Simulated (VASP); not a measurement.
# SnO in VASP: single point with PBE+D3(BJ)

Aim: the single point of SnO with PBE+D3(BJ).

Program: VASP 6.6.1. These are calculated values, not measurements. Logs are shortened: lines on timing, memory, paths and dates and some standing lists are left out, and cuts for length are marked.

### Step 1. The cell of the first run

The cell holds a slab with vacuum, 4 atoms: a = 3.821 Å, b = 3.821 Å, c = 30.635 Å, α = 90.00°, β = 90.00°, γ = 90.00°.

### Step 2. Single point, PBE+D3(BJ)

Contents of POSCAR:

```
SnO
1.0
    3.8205591358     -0.0000144305      0.0000000000
    0.0000145020      3.8205591358      0.0000000000
    0.0000000000      0.0000000000     30.6349243850
Sn O
2 2
Direct
    0.7499972365      0.2500027635      0.4614157227
    0.2499972364      0.7500027635      0.5385842773
    0.2499972364      0.2500027636      0.5000000000
    0.7499972365      0.7500027636      0.5000000000
```

Contents of INCAR.step1:

```
SYSTEM = SnO
  ALGO = Normal
  DIPOL = 0.5 0.5 0.500
  EDIFF = 1E-6
  ENCUT = 520
  GGA = PE
  IDIPOL = 3
  ISIF = 2
  ISMEAR = 0
  IVDW = 12
  LASPH = .TRUE.
  LCHARG = .TRUE.
  LDIPOL = .TRUE.
  LREAL = .FALSE.
  LWAVE = .FALSE.
  NBANDS = 28
  NELM = 100
  PREC = Accurate
  SIGMA = 0.02
```

Contents of KPOINTS.step1:

```
k-points
0
G
  6 6 1
  0 0 0
```

Contents of INCAR.step2:

```
SYSTEM = SnO
  ALGO = Normal
  DIPOL = 0.5 0.5 0.500
  EDIFF = 1E-6
  ENCUT = 520
  GGA = PE
  ICHARG = 11
  IDIPOL = 3
  ISIF = 2
  ISMEAR = -5
  IVDW = 12
  LASPH = .TRUE.
  LCHARG = .FALSE.
  LDIPOL = .TRUE.
  LORBIT = 11
  LREAL = .FALSE.
  LWAVE = .FALSE.
  NBANDS = 28
  NEDOS = 2001
  NELM = 100
  PREC = Accurate
  SIGMA = 0.02
```

Contents of KPOINTS.step2:

```
k-points
0
G
  9 9 1
  0 0 0
```

Potentials or basis: VASP PAW PBE potentials, release 64 (Sn_d, O).

Command:

```
> cat potpaw_PBE.64/Sn_d/POTCAR potpaw_PBE.64/O/POTCAR > POTCAR
> cp INCAR.step1 INCAR
> cp KPOINTS.step1 KPOINTS
> mpirun -np 1 vasp_std > vasp.out
> cp INCAR.step2 INCAR
> cp KPOINTS.step2 KPOINTS
> mpirun -np 1 vasp_std > vasp.out
```

OUTCAR:

```text
SYSTEM = SnO
   EDIFF = 1E-6
   ENCUT = 520
   GGA = PE
   ICHARG = 11
   ISIF = 2
   ISMEAR = -5
   IVDW = 12
   LASPH = .TRUE.
   LORBIT = 11
   LREAL = .FALSE.
   NELM = 100
   PREC = Accurate
 IVDW          = 12

 ion  position               nearest neighbor table
   1  0.750  0.250  0.461-   3 2.25   4 2.25   3 2.25   4 2.25   2 3.59   2 3.59   2 3.59   2 3.59

   2  0.250  0.750  0.539-   4 2.25   3 2.25   4 2.25   3 2.25   1 3.59   1 3.59   1 3.59   1 3.59

   3  0.250  0.250  0.500-   1 2.25   2 2.25   1 2.25   2 2.25
   4  0.750  0.750  0.500-   2 2.25   1 2.25   2 2.25   1 2.25

  LATTYP: Found a simple tetragonal cell.
 ALAT       =     3.8205591358
 C/A-ratio  =     8.0184400492

  Lattice vectors:

 A1 = (   3.8205591358,  -0.0000144305,   0.0000000000)
 A2 = (   0.0000145020,   3.8205591358,   0.0000000000)
 A3 = (   0.0000000000,   0.0000000000,  30.6349243850)

Analysis of symmetry for initial positions (statically):
=====================================================================
 Subroutine PRICEL returns:
 Original cell was already a primitive cell.

 Routine SETGRP: Setting up the symmetry group for a
 simple tetragonal supercell.

 Subroutine GETGRP returns: Found 16 space group operations
 (whereof  2 operations were pure point group operations)
 out of a pool of 16 trial point group operations.

The static configuration has the point symmetry C_1h.
 The point group associated with its full space group is D_4h.

Analysis of symmetry for dynamics (positions and initial velocities):
=====================================================================
 Subroutine PRICEL returns:
 Original cell was already a primitive cell.

 Routine SETGRP: Setting up the symmetry group for a
 simple tetragonal supercell.

 Subroutine GETGRP returns: Found 16 space group operations
 (whereof  2 operations were pure point group operations)
 out of a pool of 16 trial point group operations.

The dynamic configuration has the point symmetry C_1h.
 The point group associated with its full space group is D_4h.

 Subroutine INISYM returns: Found 16 space group operations
 (whereof  2 operations are pure point group operations),
 and found     1 'primitive' translations

----------------------------------------------------------------------------------------

                                     Primitive cell

  volume of cell :     447.1679

  direct lattice vectors                    reciprocal lattice vectors
     3.820559136 -0.000014431  0.000000000     0.261741793 -0.000000994  0.000000000
     0.000014502  3.820559136  0.000000000     0.000000989  0.261741793  0.000000000
     0.000000000  0.000000000 30.634924385     0.000000000  0.000000000  0.032642483

  length of vectors
     3.820559136  3.820559136 30.634924385     0.261741793  0.261741793  0.032642483

  position of ions in fractional coordinates (direct lattice)
     0.749997237  0.250002763  0.461415723
     0.249997236  0.750002763  0.538584277
     0.249997236  0.250002764  0.500000000
     0.749997237  0.750002764  0.500000000

  ion indices of the primitive-cell ions
   primitive index   ion index
                 1           1
                 2           2
                 3           3
                 4           4

----------------------------------------------------------------------------------------

 KPOINTS: k-points

Automatic generation of k-mesh.
 Grid dimensions read from file:
 generate k-points for:    9    9    1

 Generating k-lattice:

  Cartesian coordinates                     Fractional coordinates (reciprocal lattice)
     0.029082421 -0.000000110  0.000000000     0.111111111  0.000000000  0.000000000
     0.000000110  0.029082421  0.000000000    -0.000000000  0.111111111  0.000000000
     0.000000000  0.000000000  0.032642483     0.000000000  0.000000000  1.000000000

  Length of vectors
     0.029082421  0.029082421  0.032642483

  Shift w.r.t. Gamma in fractional coordinates (k-lattice)
     0.000000000  0.000000000  0.000000000

 TETIRR: Found    111 inequivalent tetrahedra from      486

 Subroutine IBZKPT returns following result:
 ===========================================

 Found     15 irreducible k-points:

 Following reciprocal coordinates:
            Coordinates               Weight
  0.000000  0.000000  0.000000      1.000000
  0.111111  0.000000  0.000000      4.000000
  0.222222  0.000000  0.000000      4.000000
  0.333333  0.000000  0.000000      4.000000
  0.444444  0.000000  0.000000      4.000000
  0.111111  0.111111  0.000000      4.000000
  0.222222  0.111111  0.000000      8.000000
  0.333333  0.111111  0.000000      8.000000
  0.444444  0.111111  0.000000      8.000000
  0.222222  0.222222  0.000000      4.000000
  0.333333  0.222222  0.000000      8.000000
  0.444444  0.222222  0.000000      8.000000
  0.333333  0.333333  0.000000      4.000000
  0.444444  0.333333  0.000000      8.000000
  0.444444  0.444444  0.000000      4.000000
   k-points           NKPTS =     15   k-points in BZ     NKDIM =     15   number of bands    NBANDS=     28
   number of dos      NEDOS =   2001   number of ions     NIONS =      4
   total plane-waves  NPLWV = 188160
   dimension x,y,z NGX =    28 NGY =   28 NGZ =  240
   dimension x,y,z NGXF=    56 NGYF=   56 NGZF=  480
   ions per type =               2   2
   NGX,Y,Z   is equivalent  to a cutoff of  12.18, 12.18, 13.02 a.u.
   NGXF,Y,Z  is equivalent  to a cutoff of  24.37, 24.37, 26.05 a.u.
 SYSTEM =  SnO
   PREC   = accura    normal or accurate (medium, high low for compatibility)
   ISTART =      0    job   : 0-new  1-cont  2-samecut
   ICHARG =     11    charge: 1-file 2-atom 10-const
   ISPIN  =      1    spin polarized calculation?
   LNONCOLLINEAR =      F non collinear calculations
   LSORBIT =      F    spin-orbit coupling
   LASPH  =      T    aspherical Exc in radial PAW
   ENCUT  =  520.0 eV  38.22 Ry    6.18 a.u.   7.10  7.10 56.96*2*pi/ulx,y,z
   NELM   =    100;   NELMIN=  2; NELMDL=  0     # of ELM steps
   EDIFF  = 0.1E-05   stopping-criterion for ELM
   LREAL  =      F    real-space projection
   EDIFFG = 0.1E-04   stopping-criterion for IOM
   NSW    =      0    number of steps for IOM
   IBRION =     -1    ionic relax: 0-MD 1-quasi-New 2-CG
   NFREE  =      0    steps in history (QN), initial steepest desc. (CG)
   ISIF   =      2    stress and relaxation
   ISYM   =      2    0-nonsym 1-usesym 2-fastsym
   POTIM  = 0.5000    time-step for ionic-motion
   TEBEG  =    0.0;   TEEND  =   0.0 temperature during run
   PSTRESS=    0.0 pullay stress
   NELECT =      40.0000    total number of electrons
   NUPDOWN=      -1.0000    fix difference up-down
   EMIN   =  10.00;   EMAX   =-10.00  energy-range for DOS
   EFERMI =   0.00;   METHOD = LEGACY
   ISMEAR =    -5;   SIGMA  =   0.02  broadening in eV -4-tet -1-fermi 0-gaus
   EFERMI_NEDOS =   21; number of points for ismear=-14 and -15
   IALGO  =     38    algorithm
   IMIX   =      4    mixing-type and parameters
     AMIX     =   0.40;   BMIX     =  1.00
     AMIX_MAG =   1.60;   BMIX_MAG =  1.00
  volume/ion in A,a.u.               =     111.79       754.41
  Fermi-wavevector in a.u.,A,eV,Ry     =   0.732158  1.383577  7.293469  0.536055
  Thomas-Fermi vector in A             =   1.824552
   LORBIT       =     11    0 simple, 1 ext, 2 COOP (PROOUT), +10 PAW based schemes
   GGA     = PE    functional components
   LHFCALC =     F    Hartree Fock is set to
   AEXX    =    0.0000 exact exchange contribution
   IVDW    =    12    specifies the selected vdW correction
   LEPSILON=     F    determine dielectric tensor
   LRPA    =     F    only Hartree local field effects (RPA)
 non-spin polarized calculation
 Fermi weights with tetrahedron method with Bloechl corrections
  energy-cutoff  :      520.00
  volume of cell :      447.17
 maximum number of plane-waves:     12071

 number of electron      39.9999978 magnetization

 dipolmoment           0.000000      0.000000      0.000000 electrons x Angstroem

 Free energy of the ion-electron system (eV)
  ---------------------------------------------------
  ext. energy  EPLUGINS =         0.00000000
  ---------------------------------------------------
  free energy    TOTEN  =       -22.57858054 eV

  energy without entropy =      -22.57858054  energy(sigma->0) =      -22.57858054

 E-fermi :  -3.6014     XC(G=0):  -2.0824

 val. band max:       -3.6115606869   @ k =   0.2222   0.1111   0.0000
 cond. band min:      -0.5333258756   @ k =   0.4444   0.4444   0.0000
 fundamental gap:      3.0782348114
 Fermi energy:        -3.6013726521

 k-point     1 :       0.0000    0.0000    0.0000
  band No.  band energies     occupation
      1     -24.1947      2.00000
      2     -23.8354      2.00000
      3     -23.7950      2.00000
      4     -23.7950      2.00000
      5     -23.7765      2.00000
      6     -23.7483      2.00000
[... 20 lines left out ...]
     27       2.0103      0.00000
     28       2.2506      0.00000

 k-point     2 :       0.1111    0.0000    0.0000
  band No.  band energies     occupation
      1     -24.1891      2.00000
      2     -23.8334      2.00000
      3     -23.7959      2.00000
      4     -23.7946      2.00000
      5     -23.7793      2.00000
      6     -23.7618      2.00000
[... 20 lines left out ...]
     27       2.1255      0.00000
     28       2.3775      0.00000

 k-point     3 :       0.2222    0.0000    0.0000
  band No.  band energies     occupation
      1     -24.1734      2.00000
      2     -23.8765      2.00000
      3     -23.7983      2.00000
      4     -23.7966      2.00000
      5     -23.7926      2.00000
      6     -23.7864      2.00000
[... 20 lines left out ...]
     27       2.4305      0.00000
     28       2.5285      0.00000

 k-point     4 :       0.3333    0.0000    0.0000
  band No.  band energies     occupation
      1     -24.1481      2.00000
      2     -23.9702      2.00000
      3     -23.8011      2.00000
      4     -23.7943      2.00000
      5     -23.7887      2.00000
      6     -23.7881      2.00000
[... 20 lines left out ...]
     27       2.8997      0.00000
     28       3.1698      0.00000

 k-point     5 :       0.4444    0.0000    0.0000
  band No.  band energies     occupation
      1     -24.1095      2.00000
      2     -24.0512      2.00000
      3     -23.8023      2.00000
      4     -23.8001      2.00000
      5     -23.7844      2.00000
      6     -23.7830      2.00000
[... 20 lines left out ...]
     27       3.7056      0.00000
     28       3.9666      0.00000

 k-point     6 :       0.1111    0.1111    0.0000
  band No.  band energies     occupation
      1     -24.1840      2.00000
      2     -23.8276      2.00000
      3     -23.8078      2.00000
      4     -23.7972      2.00000
      5     -23.7936      2.00000
      6     -23.7718      2.00000
[... 184 lines left out ...]
      5     -23.7836      2.00000
      6     -23.7820      2.00000
[... 20 lines left out ...]
     27       4.1469      0.00000
     28       4.2064      0.00000

 k-point    13 :       0.3333    0.3333    0.0000
  band No.  band energies     occupation
      1     -24.1405      2.00000
      2     -24.0629      2.00000
      3     -23.7941      2.00000
      4     -23.7898      2.00000
      5     -23.7850      2.00000
      6     -23.7834      2.00000
[... 20 lines left out ...]
     27       4.0202      0.00000
     28       4.0206      0.00000

 k-point    14 :       0.4444    0.3333    0.0000
  band No.  band energies     occupation
      1     -24.1288      2.00000
      2     -24.1032      2.00000
      3     -23.7954      2.00000
      4     -23.7940      2.00000
      5     -23.7769      2.00000
      6     -23.7756      2.00000
[... 20 lines left out ...]
     27       3.9841      0.00000
     28       4.1527      0.00000

 k-point    15 :       0.4444    0.4444    0.0000
  band No.  band energies     occupation
      1     -24.1331      2.00000
      2     -24.1246      2.00000
      3     -23.7968      2.00000
      4     -23.7963      2.00000
      5     -23.7680      2.00000
      6     -23.7673      2.00000
[... 20 lines left out ...]
     27       3.7743      0.00000
     28       3.8171      0.00000

------------------------ aborting loop because EDIFF is reached ----------------------------------------

 vacuum level on the upper side and lower side of the slab       (xc-potential included)        -0.006        -0.006

 Edisp (eV)   -0.54840

 E8    (eV) :    -0.2480

  FORCE on cell =-STRESS in cart. coord.  units (eV):
  Direction    XX          YY          ZZ          XY          YZ          ZX
  --------------------------------------------------------------------------------------
  -------------------------------------------------------------------------------------
  Total       0.09507     0.09507     0.14965     0.00000     0.00000     0.00000
  in kB       0.34062     0.34062     0.53620     0.00000     0.00000     0.00000
  external pressure =        0.41 kB  Pullay stress =        0.00 kB

 VOLUME and BASIS-vectors are now :
 -----------------------------------------------------------------------------
  energy-cutoff  :      520.00
  volume of cell :      447.17
      direct lattice vectors                 reciprocal lattice vectors
     3.820559136 -0.000014431  0.000000000     0.261741793 -0.000000994  0.000000000
     0.000014502  3.820559136  0.000000000     0.000000989  0.261741793  0.000000000
     0.000000000  0.000000000 30.634924385     0.000000000  0.000000000  0.032642483

 POSITION                                       TOTAL-FORCE (eV/Angst)
 -----------------------------------------------------------------------------------
      2.86541      0.95514     14.13544        -0.000000     -0.000000     -0.086103
      0.95514      2.86543     16.49949         0.000000      0.000000      0.086103
      0.95513      0.95515     15.31746        -0.000000     -0.000000      0.000000
      2.86542      2.86542     15.31746        -0.000000     -0.000000      0.000000
 -----------------------------------------------------------------------------------
    total drift:                                0.004877     -0.004879      0.000000

  FREE ENERGIE OF THE ION-ELECTRON SYSTEM (eV)
  ---------------------------------------------------
  free  energy   TOTEN  =       -23.1269850394 eV

  energy  without entropy=      -23.1269850394  energy(sigma->0) =      -23.12698504

 vacuum level on the upper side and lower side of the slab         1.783         1.783

 total charge

# of ion       s       p       d       tot
------------------------------------------
    1        1.281   0.762  10.054  12.097
    2        1.281   0.762  10.054  12.097
    3        1.576   3.430   0.000   5.006
    4        1.576   3.430   0.000   5.006
--------------------------------------------------
tot          5.714   8.384  20.108  34.206
```

It took 5.1 min on 1 thread of Intel Xeon Platinum 8259CL at 2.50GHz (Skylake/Cascade Lake), shared host; peak memory 0.49 GiB.

Results:

* Valence electrons inside the program's atomic spheres: Sn 12.10; O 5.01
* Dispersion energy per atom: -0.137 eV

Levels at points of the mesh, in eV from the valence-band top:
| k point | band 16 | band 17 | band 18 | band 19 | band 20 | band 21 | band 22 | band 23 | band 24 | band 25 |
| --- | --- | --- | --- | --- | --- | --- | --- | --- | --- | --- |
| (0.00, 0.00, 0.00) | -3.70 | -2.08 | -1.67 | -1.67 | -0.05 | 3.09 | 3.16 | 5.22 | 5.30 | 5.58 |

Caveat: spin-orbit coupling is left out, which moves the levels of the heavy elements.
